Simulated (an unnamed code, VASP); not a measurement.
# Two plane-wave programs on Zn2SnN3

INCAR

```
SYSTEM = Zn2SnN3
PREC = Accurate ; ENCUT = 600
EDIFF = 1E-6 ; ISMEAR = 0
SIGMA = 0.1 ; LREAL = .FALSE.
LASPH = .TRUE. ; NELM = 60
ALGO = Normal ; ISIF = 3
LWAVE = .FALSE. ; LCHARG = .FALSE.
GGA = PE ; IBRION = 2
NSW = 100 ; EDIFFG = -0.01
```

KPOINTS

```
Automatic mesh
0
G
  6 6 6
  0 0 0
```

POSCAR

```
Zn2SnN3
1.0
    3.4656359913      2.0008858725      3.5658098911
   -3.4656359913      2.0008858725      3.5658098911
    0.0000000000     -4.0017717450      3.5658098911
Zn Sn N
2 1 3
Direct
    0.3372802805      0.3372802805      0.3372802805
    0.6627197195      0.6627197195      0.6627197195
    0.0000000000      0.0000000000      0.0000000000
    0.8272756513      0.8272756513      0.8272756513
    0.1727243487      0.1727243487      0.1727243487
    0.5000000000      0.5000000000      0.5000000000
```

Input for the unnamed code:

```yaml
crystal:
  lattice:
    - [3.4656359913, 2.0008858725, 3.5658098911]
    - [-3.4656359913, 2.0008858725, 3.5658098911]
    - [0.0, -4.001771745, 3.5658098911]
  atoms:
    - { symbol: Zn, position: [0.3372802805, 0.3372802805, 0.3372802805] }
    - { symbol: Zn, position: [0.6627197195, 0.6627197195, 0.6627197195] }
    - { symbol: Sn, position: [0.0, 0.0, 0.0] }
    - { symbol: "N", position: [0.8272756513, 0.8272756513, 0.8272756513] }
    - { symbol: "N", position: [0.1727243487, 0.1727243487, 0.1727243487] }
    - { symbol: "N", position: [0.5, 0.5, 0.5] }
basis:
  ecutwfc: 420
kpoints:
  mp_grid: { grid: [6, 6, 6] }
hamiltonian:
  xc: pbe
scf:
  occupations: { method: gaussian, width: 0.1 }
output:
  forces: true
  stress: true
  eigenvalues: true
  write_density: true
  write_potential: true
  elf: true
  volumetric_format: npy
relax:
  adjacent_minimum: "off"
  f_tol: 0.01
  max_steps: 80
  cell: { stress_tol: 0.05 }
```

Alike in both runs: task relaxation of cell and atoms; functional PBE; k mesh 6 × 6 × 6; occupations gaussian, width 0.1 eV; no spin polarisation.

```csv
,VASP,unnamed code
version,VASP 6.6.1,unnamed code
potentials or method,"VASP PAW PBE potentials, release 64 (Zn, Sn_d, N)","scalar-relativistic, plane waves, PAW"
plane-wave cutoff (eV),600,420
valence electrons in the cell,53,53
```

VASP gave:

```
gap on the k mesh at the Fermi level, each at its own relaxed structure (eV)  : none
relaxed volume (Å³/atom)                                                      : 25.99
relaxed length of the cell vector where the two differ most in proportion (Å) : 5.437
```

**Question.** Estimate the unnamed code's values.

**Answer.** gap on the k mesh at the Fermi level, each at its own relaxed structure (eV): none; relaxed volume (Å³/atom): 26.88; relaxed length of the cell vector where the two differ most in proportion (Å): 5.489.

A gap of «none» marks a metal or a gap that the smearing closes.

Time and hardware:

- unnamed code: 232 s of wall time on 1 thread of an Intel Xeon at 2.5 GHz (Skylake/Cascade Lake), started by `dft run input.yaml --threads 1 --pin off --max-ram 2560MiB --backend cpu --events-out ev --progress --plain --runs-dir out`.

Each run was timed once on a host shared with other jobs, which can slow it. The unnamed code's time covers its whole relaxation, of 10 steps. The unnamed code was a development build. These times show the scale of the cost.
